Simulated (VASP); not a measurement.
# Ag (P6/mmm) in VASP: notebook

The runs below take Ag through single point, relaxation of cell and atoms, with PBEsol.

Program: VASP 6.6.1. These are calculated values, not measurements. Logs are shortened: lines on timing, memory, paths and dates and some standing lists are left out, and cuts for length are marked.

## (1) The cell of the first run

Symmetry: P6/mmm, No. 191, hexagonal system. Conventional cell: a = 2.582 Å, b = 2.582 Å, c = 2.489 Å, α = 90.00°, β = 90.00°, γ = 120.00°. Within 3.3 Å of Ag (site symmetry 6/mmm) lie 8 Ag at 2.49 to 2.58 Å.

This isn't the form of Ag at room conditions, which is fcc.

## (2) Single point, PBEsol

INCAR reads:

```
SYSTEM = Ag
ALGO     = Normal         ! electronic algorithm
EDIFF    = 1E-6           ! SCF threshold, eV
ENCUT    = 500            ! plane-wave cutoff, eV
GGA      = PS             ! functional
GGA_COMPAT= .False.      
ISIF     = 2              ! what is computed and relaxed
ISMEAR   = -1             ! smearing method
LASPH    = .True.         ! aspherical terms in the spheres
LCHARG   = .False.        ! write CHGCAR
LREAL    = .False.        ! projectors in reciprocal space
LWAVE    = .False.        ! write WAVECAR
NBANDS   = 12             ! bands
NELM     = 120            ! most SCF steps
PREC     = Accurate       ! precision mode
SIGMA    = 0.1            ! smearing width, eV
```

KPOINTS reads:

```
k-points
0
Gamma
  17 17 16
  0 0 0
```

POSCAR reads:

```
Ag
1.0
    2.5823107038      0.0000000000      0.0000000000
   -1.2911553519      2.2363466700      0.0000000000
    0.0000000000      0.0000000000      2.4890103696
Ag
1
Direct
    0.0000000000      0.0000000000      0.0000000000
```

Potentials or basis: VASP PAW PBE potentials, release 64 (Ag).

Launch:

```
$ cat potpaw_PBE.64/Ag/POTCAR > POTCAR
$ mpirun -np 1 vasp_std > vasp.out
```

OUTCAR:

```text
SYSTEM = Ag
   EDIFF = 1E-6
   ENCUT = 500
   GGA = PS
   ISIF = 2
   ISMEAR = -1
   LASPH = .True.
   LREAL = .False.
   NELM = 120
   PREC = Accurate

 ion  position               nearest neighbor table
   1  0.000  0.000  0.000-

  LATTYP: Found a hexagonal cell.
 ALAT       =     2.5823107038
 C/A-ratio  =     0.9638694391

  Lattice vectors:

 A1 = (   2.5823107038,   0.0000000000,   0.0000000000)
 A2 = (  -1.2911553519,   2.2363466700,   0.0000000000)
 A3 = (   0.0000000000,   0.0000000000,   2.4890103696)

Analysis of symmetry for initial positions (statically):
=====================================================================
 Subroutine PRICEL returns:
 Original cell was already a primitive cell.

 Routine SETGRP: Setting up the symmetry group for a
 hexagonal supercell.

 Subroutine GETGRP returns: Found 24 space group operations
 (whereof 24 operations were pure point group operations)
 out of a pool of 24 trial point group operations.

The static configuration has the point symmetry D_6h.

Analysis of symmetry for dynamics (positions and initial velocities):
=====================================================================
 Subroutine PRICEL returns:
 Original cell was already a primitive cell.

 Routine SETGRP: Setting up the symmetry group for a
 hexagonal supercell.

 Subroutine GETGRP returns: Found 24 space group operations
 (whereof 24 operations were pure point group operations)
 out of a pool of 24 trial point group operations.

The dynamic configuration has the point symmetry D_6h.

 Subroutine INISYM returns: Found 24 space group operations
 (whereof 24 operations are pure point group operations),
 and found     1 'primitive' translations

----------------------------------------------------------------------------------------

                                     Primitive cell

  volume of cell :      14.3739

  direct lattice vectors                    reciprocal lattice vectors
     2.582310704  0.000000000  0.000000000     0.387250070  0.223578932  0.000000000
    -1.291155352  2.236346670  0.000000000     0.000000000  0.447157864  0.000000000
     0.000000000  0.000000000  2.489010370     0.000000000  0.000000000  0.401766104

  length of vectors
     2.582310704  2.582310704  2.489010370     0.447157864  0.447157864  0.401766104

  position of ions in fractional coordinates (direct lattice)
     0.000000000  0.000000000  0.000000000

  ion indices of the primitive-cell ions
   primitive index   ion index
                 1           1

----------------------------------------------------------------------------------------

 KPOINTS: k-points

Automatic generation of k-mesh.
 Grid dimensions read from file:
 generate k-points for:   17   17   16

 Generating k-lattice:

  Cartesian coordinates                     Fractional coordinates (reciprocal lattice)
     0.022779416  0.013151702  0.000000000     0.058823529  0.000000000  0.000000000
     0.000000000  0.026303404  0.000000000     0.000000000  0.058823529  0.000000000
     0.000000000  0.000000000  0.025110382     0.000000000  0.000000000  0.062500000

  Length of vectors
     0.026303404  0.026303404  0.025110382

  Shift w.r.t. Gamma in fractional coordinates (k-lattice)
     0.000000000  0.000000000  0.000000000

 Subroutine IBZKPT returns following result:
 ===========================================

 Found    297 irreducible k-points:

 Following reciprocal coordinates:
            Coordinates               Weight
  0.000000  0.000000  0.000000      1.000000
  0.058824 -0.000000  0.000000      6.000000
  0.117647 -0.000000  0.000000      6.000000
  0.176471  0.000000  0.000000      6.000000
  0.235294 -0.000000  0.000000      6.000000
  0.294118  0.000000  0.000000      6.000000
[... 16 lines left out ...]
  0.411765  0.117647  0.000000     12.000000
  0.176471  0.176471  0.000000      6.000000
 [... further k-points ...]
   k-points           NKPTS =    297   k-points in BZ     NKDIM =    297   number of bands    NBANDS=     12
   number of dos      NEDOS =    301   number of ions     NIONS =      1
   total plane-waves  NPLWV =   7200
   dimension x,y,z NGX =    20 NGY =   20 NGZ =   18
   dimension x,y,z NGXF=    40 NGYF=   40 NGZF=   36
   ions per type =               1
   NGX,Y,Z   is equivalent  to a cutoff of  12.88, 12.88, 12.02 a.u.
   NGXF,Y,Z  is equivalent  to a cutoff of  25.75, 25.75, 24.05 a.u.
 SYSTEM =  Ag
   PREC   = accura    normal or accurate (medium, high low for compatibility)
   ISTART =      0    job   : 0-new  1-cont  2-samecut
   ICHARG =      2    charge: 1-file 2-atom 10-const
   ISPIN  =      1    spin polarized calculation?
   LNONCOLLINEAR =      F non collinear calculations
   LSORBIT =      F    spin-orbit coupling
   LASPH  =      T    aspherical Exc in radial PAW
   ENCUT  =  500.0 eV  36.75 Ry    6.06 a.u.   4.71  4.71  4.54*2*pi/ulx,y,z
   NELM   =    120;   NELMIN=  2; NELMDL= -5     # of ELM steps
   EDIFF  = 0.1E-05   stopping-criterion for ELM
   LREAL  =      F    real-space projection
[... 7 lines left out ...]
   TEBEG  =    0.0;   TEEND  =   0.0 temperature during run
   PSTRESS=    0.0 pullay stress
   NELECT =      11.0000    total number of electrons
   NUPDOWN=      -1.0000    fix difference up-down
   EMIN   =  10.00;   EMAX   =-10.00  energy-range for DOS
   EFERMI =   0.00;   METHOD = LEGACY
   ISMEAR =    -1;   SIGMA  =   0.10  broadening in eV -4-tet -1-fermi 0-gaus
   EFERMI_NEDOS =   21; number of points for ismear=-14 and -15
   IALGO  =     38    algorithm
   IMIX   =      4    mixing-type and parameters
     AMIX     =   0.40;   BMIX     =  1.00
     AMIX_MAG =   1.60;   BMIX_MAG =  1.00
  volume/ion in A,a.u.               =      14.37        97.00
  Fermi-wavevector in a.u.,A,eV,Ry     =   1.497434  2.829739 30.508450  2.242308
  Thomas-Fermi vector in A             =   2.609322
   LORBIT       =      0    0 simple, 1 ext, 2 COOP (PROOUT), +10 PAW based schemes
   GGA     = PS    functional components
   LHFCALC =     F    Hartree Fock is set to
   AEXX    =    0.0000 exact exchange contribution
   IVDW    =     0    specifies the selected vdW correction
   LEPSILON=     F    determine dielectric tensor
   LRPA    =     F    only Hartree local field effects (RPA)
 non-spin polarized calculation
  energy-cutoff  :      500.00
  volume of cell :       14.37
 maximum number of plane-waves:       387
 NGX is ok and might be reduce to    20

 number of electron      11.0000005 magnetization

 Free energy of the ion-electron system (eV)
  ---------------------------------------------------
  ext. energy  EPLUGINS =         0.00000000
  ---------------------------------------------------
  free energy    TOTEN  =        -2.70089895 eV

  energy without entropy =       -2.69414452  energy(sigma->0) =       -2.69752174

 E-fermi :  10.8733     XC(G=0): -13.4027

 val. band max:       10.8345909285   @ k =   0.2941   0.1765   0.1250
 cond. band min:      10.8777462342   @ k =   0.2353   0.2353   0.1250
 fundamental gap:      0.0431553057
 Fermi energy:        10.8732697793

 k-point     1 :       0.0000    0.0000    0.0000
  band No.  band energies     occupation
      1       1.7227      2.00000
      2       3.0414      2.00000
      3       5.2645      2.00000
      4       5.2645      2.00000
      5       8.0233      2.00000
      6       8.0233      2.00000
      7      26.2528      0.00000
      8      27.5695      0.00000
      9      33.0743      0.00000
     10      33.0743      0.00000
     11      33.8832      0.00000
     12      37.9445      0.00000

 k-point     2 :       0.0588   -0.0000    0.0000
  band No.  band energies     occupation
      1       1.8535      2.00000
      2       3.0788      2.00000
      3       5.2027      2.00000
      4       5.3494      2.00000
      5       7.9536      2.00000
      6       8.0104      2.00000
      7      26.4645      0.00000
      8      27.6161      0.00000
      9      31.9662      0.00000
     10      32.5027      0.00000
     11      34.0460      0.00000
     12      38.5447      0.00000

 k-point     3 :       0.1176   -0.0000    0.0000
  band No.  band energies     occupation
      1       2.2243      2.00000
      2       3.1889      2.00000
      3       5.0499      2.00000
      4       5.5982      2.00000
      5       7.7592      2.00000
      6       7.9737      2.00000
      7      27.0798      0.00000
      8      27.4034      0.00000
      9      30.4483      0.00000
     10      31.2657      0.00000
     11      33.8949      0.00000
     12      39.6744      0.00000
[... 286 lines left out ...]
 k-point    23 :       0.4118    0.1176    0.0000
  band No.  band energies     occupation
      1       3.2230      2.00000
      2       4.0687      2.00000
      3       6.3650      2.00000
      4       7.1403      2.00000
      5       7.4991      2.00000
      6      11.1716      0.09641
      7      15.8220      0.00000
      8      22.5387      0.00000
      9      30.6980      0.00000
     10      34.7283      0.00000
     11      34.9915      0.00000
     12      38.5246      0.00000

 k-point    24 :       0.1765    0.1765    0.0000
  band No.  band energies     occupation
      1       3.6359      2.00000
      2       4.2988      2.00000
      3       4.4689      2.00000
      4       6.8831      2.00000
      5       7.6533      2.00000
      6       7.9950      2.00000
      7      22.8699      0.00000
      8      23.1253      0.00000
      9      31.1186      0.00000
     10      31.9090      0.00000
     11      34.6869      0.00000
     12      40.2280      0.00000

 [... further k-points ...]

------------------------ aborting loop because EDIFF is reached ----------------------------------------

  FORCE on cell =-STRESS in cart. coord.  units (eV):
  Direction    XX          YY          ZZ          XY          YZ          ZX
  --------------------------------------------------------------------------------------
  -------------------------------------------------------------------------------------
  Total        3.8901045      3.8901045      3.8799848      0.0000000      0.0000000      0.0000000
  in kB      433.6082303    433.6082303    432.4802439      0.0000000      0.0000000      0.0000000
  external PRESSURE =     433.2322348 kB  Pullay stress =       0.0000000 kB

 VOLUME and BASIS-vectors are now :
 -----------------------------------------------------------------------------
  energy-cutoff  :      500.00
  volume of cell :       14.37
      direct lattice vectors                 reciprocal lattice vectors
     2.582310704  0.000000000  0.000000000     0.387250070  0.223578932  0.000000000
    -1.291155352  2.236346670  0.000000000     0.000000000  0.447157864  0.000000000
     0.000000000  0.000000000  2.489010370     0.000000000  0.000000000  0.401766104

 POSITION                                       TOTAL-FORCE (eV/Angst)
 -----------------------------------------------------------------------------------
      0.00000      0.00000      0.00000        -0.000000      0.000000      0.000000
 -----------------------------------------------------------------------------------
    total drift:                                0.000000      0.000000     -0.000000

  FREE ENERGIE OF THE ION-ELECTRON SYSTEM (eV)
  ---------------------------------------------------
  free  energy   TOTEN  =        -2.7008989517 eV

  energy  without entropy=       -2.6941445245  energy(sigma->0) =       -2.69752174
```

Wall time 24 s (1 thread of Intel Xeon 8259CL, shared host); peak memory 0.16 GiB.

What came out:

```yaml
Free_energy: -2.7009 eV
Pressure: 43.3 GPa
Band_gap_on_the_k_mesh: zero (an odd number of electrons rules out a gap without spin polarisation)
```

Stress tensor (GPa, compression positive):
```
43.36  0.00  0.00
 0.00 43.36  0.00
 0.00  0.00 43.25
```

Levels at points of the mesh, in eV from the Fermi level:
```csv
k point,band 3,band 4,band 5,band 6,band 7,band 8,band 9,band 10
"(0.00, 0.00, 0.00)",-5.61,-5.61,-2.85,-2.85,15.38,16.70,22.20,22.20
"(0.00, 0.00, 0.50)",-5.26,-4.35,-4.35,-2.11,2.87,20.02,23.29,23.29
```

Caveat: the cell stands under pressure; the PAW data sets were made with another functional, which shifts forces and pressure a little.

## (3) Single point, PBEsol

INCAR reads:

```
PREC = Accurate ; ENCUT = 500
EDIFF = 1E-6 ; ISMEAR = -1
SIGMA = 0.1 ; LREAL = F
LASPH = T ; NELM = 120
ALGO = Normal ; ISIF = 2
LWAVE = F ; LCHARG = F
GGA = PS ; NBANDS = 12
GGA_COMPAT = F
```

KPOINTS reads:

```
regular mesh
0
Gamma
  17 17 16
```

POSCAR reads:

```
Ag
1.0
    2.5821195081      0.0000000000      0.0000000000
   -1.2910597540      2.2361810896      0.0000000000
    0.0000000000      0.0000000000      2.4889796891
Ag
1
Direct
    0.0000000000      0.0000000000      0.0000000000
```

Potentials or basis: VASP PAW PBE potentials, release 64 (Ag).

Launch:

```
$ cat potpaw_PBE.64/Ag/POTCAR > POTCAR
$ mpirun -np 1 vasp_std > vasp.out
```

It took 26 s on 1 thread of Intel Xeon 8259CL, shared host; peak memory 0.16 GiB.

Results (log left out):

```
Free energy            : -2.7003 eV
Pressure               : 43.4 GPa
Band gap on the k mesh : zero (an odd number of electrons rules out a gap without spin polarisation)
```

Stress tensor (GPa, compression positive):
```
43.43  0.00  0.00
 0.00 43.43  0.00
 0.00  0.00 43.27
```

Levels at points of the mesh, in eV from the Fermi level:
| k point | band 3 | band 4 | band 5 | band 6 | band 7 | band 8 | band 9 | band 10 |
| --- | --- | --- | --- | --- | --- | --- | --- | --- |
| (0.00, 0.00, 0.00) | -5.61 | -5.61 | -2.85 | -2.85 | 15.38 | 16.70 | 22.20 | 22.20 |
| (0.00, 0.00, 0.50) | -5.26 | -4.35 | -4.35 | -2.11 | 2.87 | 20.02 | 23.29 | 23.29 |

Caveat: the cell stands under pressure; the PAW data sets were made with another functional, which shifts forces and pressure a little.

## (4) Relaxation of cell and atoms, PBEsol, target pressure 44 GPa, at which the enthalpy is minimised

INCAR reads:

```
SYSTEM = Ag
PREC = Accurate
ENCUT = 500
EDIFF = 1E-7
ISMEAR = -1
SIGMA = 0.1
LREAL = .False.
LASPH = .True.
NELM = 120
ALGO = Normal
ISIF = 3
LWAVE = .False.
LCHARG = .False.
GGA = PS
IBRION = 2
NSW = 32
EDIFFG = -0.005
PSTRESS = 440.0
GGA_COMPAT = .False.
NELMIN = 4
```

KPOINTS reads:

```
regular mesh
0
Gamma
  17 17 16
  0 0 0
```

POSCAR reads:

```
Ag
1.0
    2.5823107038      0.0000000000      0.0000000000
   -1.2911553519      2.2363466700      0.0000000000
    0.0000000000      0.0000000000      2.4890103696
Ag
1
Direct
    0.0000000000      0.0000000000      0.0000000000
```

Launch:

```
$ cat potpaw_PBE.64/Ag/POTCAR > POTCAR
$ mpirun -np 1 vasp_std > vasp.out
```

Run time: 85 s. Hardware: 1 thread of Intel Xeon 8481C, shared host; peak memory 0.16 GiB.

Results (log left out):

- Free energy: -2.6924 eV
- Relaxed volume: 14.34 Å³/atom
- Relaxed cell: a = 2.581 Å, b = 2.581 Å, c = 2.487 Å, α = 90.00°, β = 90.00°, γ = 120.00°
- Space group after relaxing (to 0.1 Å): P6/mmm (No. 191)
- Energy change on relaxing (the run minimises the enthalpy): +8.5 meV/atom
- Ionic steps: 3
- Pressure after relaxing: 44.0 GPa
- Band gap on the k mesh: zero (an odd number of electrons rules out a gap without spin polarisation)

The path:
| step | energy change (eV) | largest force (eV/Å) | pressure (GPa) | volume (Å³) |
| --- | --- | --- | --- | --- |
| 1 | 0.0000 | 0.0000 | 43.32 | 14.37 |
| 2 | 0.0351 | 0.0000 | 46.10 | 14.25 |
| 3 | 0.0085 | 0.0000 | 44.01 | 14.34 |

Final structure:
```
CELL_PARAMETERS angstrom
2.58054 0.00000 0.00000
-1.29027 2.23481 0.00000
0.00000 0.00000 2.48700
ATOMIC_POSITIONS crystal
Ag 0.00000 0.00000 0.00000
```

Levels at points of the mesh, in eV from the Fermi level:
```
           k point  band 4  band 5  band 6  band 7  band 8  band 9
(0.00, 0.00, 0.00)   -5.62   -2.85   -2.85   15.40   16.70   22.22
(0.00, 0.00, 0.50)   -4.36   -4.36   -2.12    2.88   20.03   23.30
```

Caveat: the cell is relaxed towards a set pressure, so the run minimises the enthalpy, not the energy; the PAW data sets were made with another functional, which shifts forces and pressure a little.

The gap in the log of VASP goes by the Fermi energy; the results here count the filled bands.